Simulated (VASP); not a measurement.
The system is NaCl.

```
Na Cl
1.0
     0.00000    2.80000    2.80000
     2.80000    0.00000    2.80000
     2.80000    2.80000    0.00000
Na Cl
1 1
Direct
  0.00000 0.00000 0.00000
  0.50000 0.50000 0.50000
```

| Property | Result |
| --- | --- |
| Program | VASP 6.6.1 |
| Task | relaxation of cell and atoms |
| Functional | LDA |
| Potentials or basis | VASP PAW LDA potentials, release 64 (Na_pv, Cl) |
| Cutoff | 500 eV |
| k mesh | 8 × 8 × 8 |
| Occupations | gaussian, width 0.02 eV |
| Spin | no spin polarisation |

At the start: pressure -2.0 GPa; volume 21.95 Å³/atom.

Question: How do energy, volume and symmetry change on relaxing?

Answer: Over 4 steps the energy falls by 10.6 meV/atom and the volume is 20.39 Å³/atom (-7.1 %); space group Fm-3m (No. 225, to 0.1 Å) before and after.

Step by step:
| step | energy change (eV) | largest force (eV/Å) | pressure (GPa) | volume (Å³) |
| --- | --- | --- | --- | --- |
| 1 | 0.0000 | 0.0000 | -2.03 | 43.90 |
| 2 | -0.0167 | 0.0000 | -1.00 | 42.16 |
| 3 | -0.0211 | 0.0000 | -0.07 | 40.88 |
| 4 | -0.0212 | 0.0000 | 0.00 | 40.79 |

Final structure:
```
Na Cl
1.0
     0.00000    2.73207    2.73207
     2.73207    0.00000    2.73207
     2.73207    2.73207    0.00000
Na Cl
1 1
Direct
  0.00000 0.00000 0.00000
  0.50000 0.50000 0.50000
```

Timing: the LDA cell relaxation behind this (2 atoms in its input) took 38 s on one MPI rank of Intel Xeon (Emerald Rapids). Command: `mpirun -np 1 vasp_std > vasp.out`. The host was shared with other jobs, which can slow a run.
